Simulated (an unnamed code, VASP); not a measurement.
Ti in VASP and in the unnamed code

```xyz
1
Lattice="0.0000 2.0300 2.0300 2.0300 0.0000 2.0300 2.0300 2.0300 0.0000" Properties=species:S:1:pos:R:3 pbc="T T T"
Ti    0.0000    0.0000    0.0000
```

Alike in both runs: task relaxation of cell and atoms; functional RPBE; dispersion D3(BJ); k mesh 11 × 11 × 11; occupations fermi-dirac, width 0.05 eV; no spin polarisation.

```csv
,VASP,unnamed code
version,VASP 6.6.1,unnamed code
potentials or method,"VASP PAW PBE potentials, release 64 (Ti_sv)",unnamed-code PAW
plane-wave cutoff (eV),600,420
valence electrons in the cell,12,12
```

|  | VASP | unnamed code | unnamed code less VASP |
| --- | --- | --- | --- |
| gap on the k mesh at the Fermi level, each at its own relaxed structure (eV) | none | none | - |
| relaxed volume (Å³/atom) | 12.77 | 12.87 | +0.097 |
| relaxed cell length with the largest relative difference (Å) | 2.624 | 2.630 | +0.0066 |

VASP's potentials were made for PBE, not for RPBE. A gap of «none» marks a metal or a gap that the smearing closes.

Noted on VASP's run: the volume moved by over 15 %. Noted on the unnamed code's run: the volume moved by over 15 %; the plane-wave basis is chosen anew once the cell has moved, so the energies of steps on either side of that aren't comparable.

Cost of the runs:

|  | VASP | unnamed code |
| --- | --- | --- |
| wall time | not given | 3.7 s |
| run on | 1 core | 2 threads |
| processor | AMD EPYC 7R43 (Zen 3) | Arm Neoverse V1 |
| launch command | `mpirun -np 1 vasp_std > vasp.out` | `dft run input.yaml --threads 2 --pin off --max-ram 5632MiB --backend cpu --events-out ev --progress --plain --runs-dir out` |

Each time is that of a single run on a host shared with other jobs, which can slow it. The unnamed code's time covers its whole relaxation, of 8 steps. The unnamed code was a development build.
